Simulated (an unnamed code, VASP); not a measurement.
Be4TeSe3: VASP beside the unnamed code

INCAR

```
SYSTEM = Be4TeSe3
ALGO = Normal ; EDIFF = 1E-6
ENCUT = 600 ; GGA = PE
GGA_COMPAT = .False. ; ISIF = 2
ISMEAR = 0 ; LASPH = .True.
LCHARG = .False. ; LREAL = .False.
LWAVE = .False. ; NBANDS = 26
NELM = 120 ; PREC = Accurate
SIGMA = 0.02
```

File KPOINTS:

```
k-points
0
Gamma
  8 8 8
  0 0 0
```

POSCAR

```
Be4TeSe3
1.0
   -2.6514627328      2.6514627328      5.2982261635
    2.6514627328     -2.6514627328      5.2982261635
    2.6514627328      2.6514627328     -5.2982261635
Be Te Se
4 1 3
Direct
    0.8666815534      0.3931218314      0.0000000000
    0.3931218314      0.8666815534      0.0000000000
    0.1333184466      0.1333184466      0.5264402780
    0.6068781686      0.6068781686      0.4735597220
    0.0000000000      0.0000000000      0.0000000000
    0.2500000000      0.7500000000      0.5000000000
    0.7500000000      0.2500000000      0.5000000000
    0.5000000000      0.5000000000      0.0000000000
```

Input for the unnamed code:

```yaml
crystal:
  lattice:
    - [-2.6514627328, 2.6514627328, 5.2982261635]
    - [2.6514627328, -2.6514627328, 5.2982261635]
    - [2.6514627328, 2.6514627328, -5.2982261635]
  atoms:
    - { symbol: Be, position: [0.8666815534, 0.3931218314, 0.0] }
    - { symbol: Be, position: [0.3931218314, 0.8666815534, 0.0] }
    - { symbol: Be, position: [0.1333184466, 0.1333184466, 0.526440278] }
    - { symbol: Be, position: [0.6068781686, 0.6068781686, 0.473559722] }
    - { symbol: Te, position: [0.0, 0.0, 0.0] }
    - { symbol: Se, position: [0.25, 0.75, 0.5] }
    - { symbol: Se, position: [0.75, 0.25, 0.5] }
    - { symbol: Se, position: [0.5, 0.5, 0.0] }
basis:
  ecutwfc: 420
kpoints:
  mp_grid: { grid: [8, 8, 8] }
  band_path:
    path:
      - [[0.0, 0.0, 0.0], [0.0, 0.0, 0.5], [0.25, 0.25, 0.25], [0.0, 0.5, 0.0], [0.0, 0.0, 0.0], [0.5, 0.5, -0.5], [0.31261092, 0.68738908, -0.31261092]]
      - [[-0.31261092, 0.31261092, 0.31261092], [0.0, 0.0, 0.0]]
      - [[0.0, 0.0, 0.5], [-0.12522184, 0.12522184, 0.5]]
      - [[0.5, 0.5, -0.12522184], [0.5, 0.5, -0.5]]
    npoints: 14
hamiltonian:
  xc: pbe
scf:
  occupations: { method: gaussian, width: 0.02 }
  n_extra_bands: 20
output:
  forces: true
  stress: true
  eigenvalues: true
  populations: true
  dos: { projected: true, de: 0.02, nscf_kmesh: { grid: [12, 12, 12] } }
  bader: true
```

Alike in both runs: task single point; functional PBE; k mesh 8 × 8 × 8; occupations gaussian, width 0.02 eV; no spin polarisation.

|  | VASP | unnamed code |
| --- | --- | --- |
| version | VASP 6.6.1 | unnamed code |
| potentials or method | VASP PAW PBE potentials, release 64 (Be, Te, Se) | scalar-relativistic, plane waves, PAW |
| plane-wave cutoff (eV) | 600 | 420 |
| valence electrons in the cell | 32 | 72 |

The unnamed code gave:

```
gap on the k mesh at the Fermi level (eV) : 2.34
least direct gap on the mesh (eV)         : 2.34
pressure (GPa)                            : 0.0
rms of the force components (eV/Å)        : 0.003
```

Question: What did VASP give for the same quantities?

Answer: gap on the k mesh at the Fermi level (eV): 2.33; least direct gap on the mesh (eV): 2.33; pressure (GPa): 0.2; rms of the force components (eV/Å): 0.006.

Atom by atom the forces differ by 0.003 eV/Å (rms over components). With one functional, cell and mesh, what is left measures potentials, basis and numerics. VASP's potentials hold 32 valence electrons a cell and the unnamed code's 72, so a difference there can come from the potentials and not from the codes.

Spin-orbit coupling is off throughout.

Cost of the runs:

|  | VASP | unnamed code |
| --- | --- | --- |
| wall time | not given | 236 s |
| run on | 1 core | 1 thread |
| processor | virtual AMD Turin | Intel Xeon Platinum 8488C (Sapphire Rapids) |
| launch command | `mpirun -np 1 vasp_std > vasp.out` | `dft run input.yaml --threads 1 --pin off --max-ram 2560MiB --backend cpu --events-out ev --progress --plain --runs-dir out` |

Each time is that of a single run on a host shared with other jobs, which can slow it. A run may also have computed things that aren't shown. The unnamed code was a development build. These times show the scale of the cost.
